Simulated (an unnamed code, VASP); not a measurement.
# RbCl: VASP beside the unnamed code

File INCAR:

```
SYSTEM = RbCl
PREC = Accurate
ENCUT = 500
EDIFF = 1E-6
ISMEAR = 0
SIGMA = 0.01
LREAL = .False.
LASPH = .True.
NELM = 200
ALGO = Normal
ISIF = 2
LWAVE = .False.
LCHARG = .False.
LDAU = .True.
LDAUTYPE = 2
LDAUL = -1 1
LDAUU = 0 6.8
LDAUJ = 0 0
LDAUPRINT = 1
GGA = CA
NBANDS = 15
GGA_COMPAT = .False.
```

Contents of KPOINTS:

```
Automatic mesh
0
Gamma
  4 4 4
  0 0 0
```

File POSCAR:

```
RbCl
1.0
    0.0000000000      3.3087073290      3.3087073290
    3.3087073290      0.0000000000      3.3087073290
    3.3087073290      3.3087073290      0.0000000000
Rb Cl
1 1
Direct
    0.0000000000      0.0000000000      0.0000000000
    0.5000000000      0.5000000000      0.5000000000
```

Input for the unnamed code:

```yaml
crystal:
  lattice:
    - [0.0, 3.308707329, 3.308707329]
    - [3.308707329, 0.0, 3.308707329]
    - [3.308707329, 3.308707329, 0.0]
  atoms:
    - { symbol: Rb, position: [0.0, 0.0, 0.0] }
    - { symbol: Cl, position: [0.5, 0.5, 0.5] }
basis:
  ecutwfc: "36 Ry"
kpoints:
  mp_grid: { grid: [4, 4, 4] }
hamiltonian:
  xc: lda
  hubbard: { sites: [{ species: Cl, l: p, u_eff: 6.8 }] }
scf:
  occupations: { method: fixed }
  n_extra_bands: 1
  max_iter: 74
output:
  forces: true
  stress: true
  eigenvalues: true
```

Alike in both runs: task single point; functional LDA; k mesh 4 × 4 × 4; no spin polarisation; Hubbard terms Cl p U = 6.8 eV.

|  | VASP | unnamed code |
| --- | --- | --- |
| version | VASP 6.6.1 | unnamed code |
| potentials or method | VASP PAW LDA potentials, release 64 (Rb_sv, Cl) | scalar-relativistic, plane waves, PAW |
| plane-wave cutoff (eV) | 500 | 490 |
| occupations | gaussian, width 0.01 eV | fixed |
| valence electrons in the cell | 16 | 16 |

```csv
,VASP,unnamed code,unnamed code less VASP
gap on the k mesh at the Fermi level (eV),4.79,7.32,+2.531
least direct gap on the mesh (eV),4.79,7.32,+2.531
pressure (GPa),-2.1,-1.7,+0.35
```

LDA's correlation is that of Perdew and Zunger in VASP and of Perdew and Wang (1992) in the unnamed code. The programs project onto different local orbitals, so the same U acts differently, and such runs can settle in different states.

Run times:

- unnamed code: 3.2 s of wall time on 1 thread (processor not recorded), started by `dft run input.yaml --threads 1 --pin off --max-ram 1331MiB --backend cpu --events-out ev --progress --plain --runs-dir out`.

Each run was timed once on a shared host, so it is rough. A run may also have computed things that aren't shown. The unnamed code was a development build. These times show the scale of the cost.
